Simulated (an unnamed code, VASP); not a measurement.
## Two plane-wave programs on N

```
CELL_PARAMETERS angstrom
14.00000 0.00000 0.00000
0.00000 14.50000 0.00000
0.00000 0.00000 15.00000
ATOMIC_POSITIONS crystal
N 0.50098 0.49948 0.46328
N 0.49902 0.50052 0.53672
```

Alike in both runs: functional PBE; dispersion D3(BJ); k mesh 1 × 1 × 1; occupations gaussian, width 0.005 eV; no spin polarisation.

The unnamed code relaxed the structure, and its values are those at the end. VASP's run is a single point on that final structure, the one shown.

|  | VASP | unnamed code |
| --- | --- | --- |
| version | VASP 6.6.1 | unnamed code |
| potentials or method | VASP PAW PBE potentials, release 64 (N) | scalar-relativistic, plane waves, PAW |
| plane-wave cutoff (eV) | 520 | 420 |
| valence electrons in the cell | 10 | 10 |

The unnamed code gave:

```
gap on the k mesh at the Fermi level (eV) : 8.24
rms of the force components (eV/Å)        : 0.000
```

Which values does VASP return?

gap on the k mesh at the Fermi level (eV): 8.20; rms of the force components (eV/Å): 1.004.

One of these differences is far larger than is usual between the two programs; its cause wasn't traced.

Noted on VASP's run: the standard files for N, O and F lose accuracy on very short bonds.

Cost of the runs:

|  | unnamed code | VASP |
| --- | --- | --- |
| wall time | 8.6 s | not given |
| run on | 4 threads | 1 core |
| processor | Arm Neoverse V2 | Intel Xeon 8259CL |
| launch command | `dft run input.yaml --threads 4 --pin off --max-ram 11264MiB --backend cpu --events-out ev --progress --plain --runs-dir out` | `mpirun -np 1 vasp_gam > vasp.out` |

Each run was timed once on a host shared with other jobs, which can slow it. The unnamed code's time covers its whole relaxation, of 5 steps. The unnamed code was a development build. These times show the scale of the cost.
